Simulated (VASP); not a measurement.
# MgZn3Se3S (R-3m) in VASP: single point with PBE

Aim: the single point of MgZn3Se3S with PBE.

Everything below comes from runs of VASP 6.6.1. Logs are shortened: lines on timing, memory, paths and dates and some standing lists are left out, and cuts for length are marked.

### 1 The cell of the first run

The structure is trigonal, space group R-3m (No. 166). The conventional cell has a = 7.551 Å, b = 7.551 Å, c = 9.373 Å, α = 90.00°, β = 90.00°, γ = 120.00°. Within 3.5 Å of Mg (site symmetry -3m) lie 6 Se at 2.68 Å. Zn (site symmetry 2/m) has 2 S at 2.68 Å and 4 Se at 2.68 Å within 3.5 Å. Within 3.5 Å of Se (site symmetry 2/m) lie 2 Mg at 2.68 Å and 4 Zn at 2.68 Å. Within 3.5 Å of S (site symmetry -3m) lie 6 Zn at 2.68 Å.

The cell was generated, and may not be a known phase.

### 2 Single point, PBE

Input file INCAR:

```
SYSTEM = MgZn3Se3S
ALGO     = Normal         ! electronic algorithm
EDIFF    = 1E-6           ! SCF threshold, eV
ENCUT    = 600            ! plane-wave cutoff, eV
GGA      = PE             ! functional
GGA_COMPAT= .False.      
ISIF     = 2              ! what is computed and relaxed
ISMEAR   = 0              ! smearing method
LASPH    = .True.         ! aspherical terms in the spheres
LCHARG   = .False.        ! write CHGCAR
LREAL    = .False.        ! projectors in reciprocal space
LWAVE    = .False.        ! write WAVECAR
NBANDS   = 41             ! bands
NELM     = 120            ! most SCF steps
PREC     = Accurate       ! precision mode
SIGMA    = 0.15           ! smearing width, eV
```

Input file KPOINTS:

```
k-points
0
Gamma
  2 2 2
  0 0 0
```

Input file POSCAR:

```
MgZn3Se3S
1.0
    3.7756287636      2.1798602830      3.1243717900
   -3.7756287636      2.1798602830      3.1243717900
    0.0000000000     -4.3597205660      3.1243717900
Mg Zn Se S
1 3 3 1
Direct
    0.0000000000      0.0000000000      0.0000000000
    0.5000000000      0.5000000000      0.0000000000
    0.0000000000      0.5000000000      0.5000000000
    0.5000000000      0.0000000000      0.5000000000
    0.0000000000      0.0000000000      0.5000000000
    0.5000000000      0.0000000000      0.0000000000
    0.0000000000      0.5000000000      0.0000000000
    0.5000000000      0.5000000000      0.5000000000
```

Potentials or basis: VASP PAW PBE potentials, release 64 (Mg, Zn, Se, S).

The run is started by

```sh
$ cat potpaw_PBE.64/Mg/POTCAR potpaw_PBE.64/Zn/POTCAR potpaw_PBE.64/Se/POTCAR potpaw_PBE.64/S/POTCAR > POTCAR
$ mpirun -np 1 vasp_std > vasp.out
```

OUTCAR:

```text
SYSTEM = MgZn3Se3S
   EDIFF = 1E-6
   ENCUT = 600
   GGA = PE
   ISIF = 2
   ISMEAR = 0
   LASPH = .True.
   LREAL = .False.
   NELM = 120
   PREC = Accurate

 ion  position               nearest neighbor table
   1  0.000  0.000  0.000-   5 2.68   5 2.68   7 2.68   6 2.68   7 2.68   6 2.68
   2  0.500  0.500  0.000-   8 2.68   8 2.68   6 2.68   7 2.68   6 2.68   7 2.68
   3  0.000  0.500  0.500-   7 2.68   7 2.68   8 2.68   5 2.68   5 2.68   8 2.68
   4  0.500  0.000  0.500-   6 2.68   6 2.68   8 2.68   5 2.68   8 2.68   5 2.68
   5  0.000  0.000  0.500-   1 2.68   1 2.68   4 2.68   3 2.68   3 2.68   4 2.68
   6  0.500  0.000  0.000-   4 2.68   4 2.68   1 2.68   2 2.68   2 2.68   1 2.68
   7  0.000  0.500  0.000-   3 2.68   3 2.68   1 2.68   2 2.68   1 2.68   2 2.68
   8  0.500  0.500  0.500-   2 2.68   2 2.68   4 2.68   3 2.68   4 2.68   3 2.68

  LATTYP: Found a trigonal (rhomboedric) cell.
 ALAT       =     5.3636612958
 COS(alpha) =     0.0089721092

  Lattice vectors:

 A1 = (   3.7756287636,   2.1798602830,   3.1243717900)
 A2 = (  -3.7756287636,   2.1798602830,   3.1243717900)
 A3 = (   0.0000000000,  -4.3597205660,   3.1243717900)

Analysis of symmetry for initial positions (statically):
=====================================================================
 Subroutine PRICEL returns:
 Original cell was already a primitive cell.

 Routine SETGRP: Setting up the symmetry group for a
 trigonal (rhombohedral) supercell.

 Subroutine GETGRP returns: Found 12 space group operations
 (whereof 12 operations were pure point group operations)
 out of a pool of 12 trial point group operations.

The static configuration has the point symmetry D_3d.

Analysis of symmetry for dynamics (positions and initial velocities):
=====================================================================
 Subroutine PRICEL returns:
 Original cell was already a primitive cell.

 Routine SETGRP: Setting up the symmetry group for a
 trigonal (rhombohedral) supercell.

 Subroutine GETGRP returns: Found 12 space group operations
 (whereof 12 operations were pure point group operations)
 out of a pool of 12 trial point group operations.

The dynamic configuration has the point symmetry D_3d.

 Subroutine INISYM returns: Found 12 space group operations
 (whereof 12 operations are pure point group operations),
 and found     1 'primitive' translations

----------------------------------------------------------------------------------------

                                     Primitive cell

  volume of cell :     154.2879

  direct lattice vectors                    reciprocal lattice vectors
     3.775628764  2.179860283  3.124371790     0.132428274  0.076457500  0.106688114
    -3.775628764  2.179860283  3.124371790    -0.132428274  0.076457500  0.106688114
     0.000000000 -4.359720566  3.124371790     0.000000000 -0.152914999  0.106688114

  length of vectors
     5.363661296  5.363661296  5.363661296     0.186454688  0.186454688  0.186454688

  position of ions in fractional coordinates (direct lattice)
     0.000000000  0.000000000  0.000000000
     0.500000000  0.500000000  0.000000000
     0.000000000  0.500000000  0.500000000
     0.500000000  0.000000000  0.500000000
     0.000000000  0.000000000  0.500000000
     0.500000000  0.000000000  0.000000000
     0.000000000  0.500000000  0.000000000
     0.500000000  0.500000000  0.500000000

  ion indices of the primitive-cell ions
   primitive index   ion index
                 1           1
                 2           2
                 3           3
                 4           4
                 5           5
                 6           6
                 7           7
                 8           8

----------------------------------------------------------------------------------------

 KPOINTS: k-points

Automatic generation of k-mesh.
 Grid dimensions read from file:
 generate k-points for:    2    2    2

 Generating k-lattice:

  Cartesian coordinates                     Fractional coordinates (reciprocal lattice)
     0.066214137  0.038228750  0.053344057     0.500000000  0.000000000  0.000000000
    -0.066214137  0.038228750  0.053344057     0.000000000  0.500000000  0.000000000
     0.000000000 -0.076457500  0.053344057     0.000000000  0.000000000  0.500000000

  Length of vectors
     0.093227344  0.093227344  0.093227344

  Shift w.r.t. Gamma in fractional coordinates (k-lattice)
     0.000000000  0.000000000  0.000000000

 Subroutine IBZKPT returns following result:
 ===========================================

 Found      4 irreducible k-points:

 Following reciprocal coordinates:
            Coordinates               Weight
  0.000000  0.000000  0.000000      1.000000
  0.500000  0.000000  0.000000      3.000000
  0.500000  0.500000  0.000000      3.000000
  0.500000  0.500000  0.500000      1.000000
   k-points           NKPTS =      4   k-points in BZ     NKDIM =      4   number of bands    NBANDS=     41
   number of dos      NEDOS =    301   number of ions     NIONS =      8
   total plane-waves  NPLWV = 110592
   dimension x,y,z NGX =    48 NGY =   48 NGZ =   48
   dimension x,y,z NGXF=    96 NGYF=   96 NGZF=   96
   ions per type =               1   3   3   1
   NGX,Y,Z   is equivalent  to a cutoff of  14.88, 14.88, 14.88 a.u.
   NGXF,Y,Z  is equivalent  to a cutoff of  29.76, 29.76, 29.76 a.u.
 SYSTEM =  MgZn3Se3S
   PREC   = accura    normal or accurate (medium, high low for compatibility)
   ISTART =      0    job   : 0-new  1-cont  2-samecut
   ICHARG =      2    charge: 1-file 2-atom 10-const
   ISPIN  =      1    spin polarized calculation?
   LNONCOLLINEAR =      F non collinear calculations
   LSORBIT =      F    spin-orbit coupling
   LASPH  =      T    aspherical Exc in radial PAW
   ENCUT  =  600.0 eV  44.10 Ry    6.64 a.u.  10.71 10.71 10.71*2*pi/ulx,y,z
   NELM   =    120;   NELMIN=  2; NELMDL= -5     # of ELM steps
   EDIFF  = 0.1E-05   stopping-criterion for ELM
   LREAL  =      F    real-space projection
   EDIFFG = 0.1E-04   stopping-criterion for IOM
   NSW    =      0    number of steps for IOM
   IBRION =     -1    ionic relax: 0-MD 1-quasi-New 2-CG
   NFREE  =      0    steps in history (QN), initial steepest desc. (CG)
   ISIF   =      2    stress and relaxation
   ISYM   =      2    0-nonsym 1-usesym 2-fastsym
   POTIM  = 0.5000    time-step for ionic-motion
   TEBEG  =    0.0;   TEEND  =   0.0 temperature during run
   PSTRESS=    0.0 pullay stress
   NELECT =      62.0000    total number of electrons
   NUPDOWN=      -1.0000    fix difference up-down
   EMIN   =  10.00;   EMAX   =-10.00  energy-range for DOS
   EFERMI =   0.00;   METHOD = LEGACY
   ISMEAR =     0;   SIGMA  =   0.15  broadening in eV -4-tet -1-fermi 0-gaus
   EFERMI_NEDOS =   21; number of points for ismear=-14 and -15
   IALGO  =     38    algorithm
   IMIX   =      4    mixing-type and parameters
     AMIX     =   0.40;   BMIX     =  1.00
     AMIX_MAG =   1.60;   BMIX_MAG =  1.00
  volume/ion in A,a.u.               =      19.29       130.15
  Fermi-wavevector in a.u.,A,eV,Ry     =   1.208077  2.282935 19.857036  1.459451
  Thomas-Fermi vector in A             =   2.343696
   LORBIT       =      0    0 simple, 1 ext, 2 COOP (PROOUT), +10 PAW based schemes
   GGA     = PE    functional components
   LHFCALC =     F    Hartree Fock is set to
   AEXX    =    0.0000 exact exchange contribution
   IVDW    =     0    specifies the selected vdW correction
   LEPSILON=     F    determine dielectric tensor
   LRPA    =     F    only Hartree local field effects (RPA)
 non-spin polarized calculation
 Gauss-broadening in eV      SIGMA  =   0.15
  energy-cutoff  :      600.00
  volume of cell :      154.29
 maximum number of plane-waves:      5168
 NGX is ok and might be reduce to    48

 number of electron      62.0000015 magnetization

 Free energy of the ion-electron system (eV)
  ---------------------------------------------------
  ext. energy  EPLUGINS =         0.00000000
  ---------------------------------------------------
  free energy    TOTEN  =       -24.16946395 eV

  energy without entropy =      -24.10989873  energy(sigma->0) =      -24.13968134

 E-fermi :   3.0980     XC(G=0): -10.1405

 val. band max:        2.9456454489   @ k =   0.5000   0.5000   0.0000
 cond. band min:       3.1039511735   @ k =   0.5000   0.5000   0.5000
 fundamental gap:      0.1583057246
 Fermi energy:         3.0980418114

 k-point     1 :       0.0000    0.0000    0.0000
  band No.  band energies     occupation
      1     -10.3793      2.00000
      2      -8.9836      2.00000
      3      -8.9836      2.00000
      4      -8.4084      2.00000
      5      -3.2499      2.00000
      6      -3.2473      2.00000
[... 33 lines left out ...]
     40      11.5984      0.00000
     41      11.5984      0.00000

 k-point     2 :       0.5000    0.0000    0.0000
  band No.  band energies     occupation
      1      -9.7909      2.00000
      2      -9.5928      2.00000
      3      -8.8850      2.00000
      4      -8.4254      2.00000
      5      -3.4699      2.00000
      6      -3.4055      2.00000
[... 33 lines left out ...]
     40       9.8686      0.00000
     41      10.5546      0.00000

 k-point     3 :       0.5000    0.5000    0.0000
  band No.  band energies     occupation
      1      -9.3475      2.00000
      2      -9.3243      2.00000
      3      -9.2827      2.00000
      4      -8.5679      2.00000
      5      -3.5076      2.00000
      6      -3.5020      2.00000
[... 33 lines left out ...]
     40       9.3834      0.00000
     41       9.7274      0.00000

 k-point     4 :       0.5000    0.5000    0.5000
  band No.  band energies     occupation
      1      -9.2422      2.00000
      2      -9.2071      2.00000
      3      -9.2071      2.00000
      4      -8.4459      2.00000
      5      -3.6135      2.00000
      6      -3.5631      2.00000
[... 33 lines left out ...]
     40       8.5112      0.00000
     41       8.8276      0.00000

------------------------ aborting loop because EDIFF is reached ----------------------------------------

  FORCE on cell =-STRESS in cart. coord.  units (eV):
  Direction    XX          YY          ZZ          XY          YZ          ZX
  --------------------------------------------------------------------------------------
  -------------------------------------------------------------------------------------
  Total        0.3267507      0.3267507     -0.4332110     -0.0000000     -0.0000000      0.0000000
  in kB        3.3930887      3.3930887     -4.4986078     -0.0000000     -0.0000000      0.0000000
  external PRESSURE =       0.7625232 kB  Pullay stress =       0.0000000 kB

 VOLUME and BASIS-vectors are now :
 -----------------------------------------------------------------------------
  energy-cutoff  :      600.00
  volume of cell :      154.29
      direct lattice vectors                 reciprocal lattice vectors
     3.775628764  2.179860283  3.124371790     0.132428274  0.076457500  0.106688114
    -3.775628764  2.179860283  3.124371790    -0.132428274  0.076457500  0.106688114
     0.000000000 -4.359720566  3.124371790     0.000000000 -0.152914999  0.106688114

 POSITION                                       TOTAL-FORCE (eV/Angst)
 -----------------------------------------------------------------------------------
      0.00000      0.00000      0.00000        -0.000000      0.000000      0.000000
      0.00000      2.17986      3.12437         0.000000      0.000000     -0.000000
     -1.88781     -1.08993      3.12437        -0.000000      0.000000      0.000000
      1.88781     -1.08993      3.12437         0.000000     -0.000000     -0.000000
      0.00000     -2.17986      1.56219        -0.000000     -0.000000      0.000000
      1.88781      1.08993      1.56219        -0.000000      0.000000      0.000000
     -1.88781      1.08993      1.56219        -0.000000      0.000000      0.000000
      0.00000      0.00000      4.68656        -0.000000     -0.000000     -0.000000
 -----------------------------------------------------------------------------------
    total drift:                               -0.000000      0.000000     -0.000000

  FREE ENERGIE OF THE ION-ELECTRON SYSTEM (eV)
  ---------------------------------------------------
  free  energy   TOTEN  =       -24.1694639504 eV

  energy  without entropy=      -24.1098987327  energy(sigma->0) =      -24.13968134
```

Run time: 60 s. Hardware: 1 thread of Intel Xeon (Emerald Rapids), shared host; peak memory 0.34 GiB.

What came out:

- Free energy: -24.1695 eV
- Pressure: 0.1 GPa
- Band gap on the k mesh: zero (bands 31 and 32 overlap by 0.33 eV)

Caveat: the k points lie up to 0.59 Å⁻¹ apart; semilocal functionals underestimate gaps, and a narrow one can read as zero.

The gap in the log of VASP goes by the Fermi energy; the results here count the filled bands.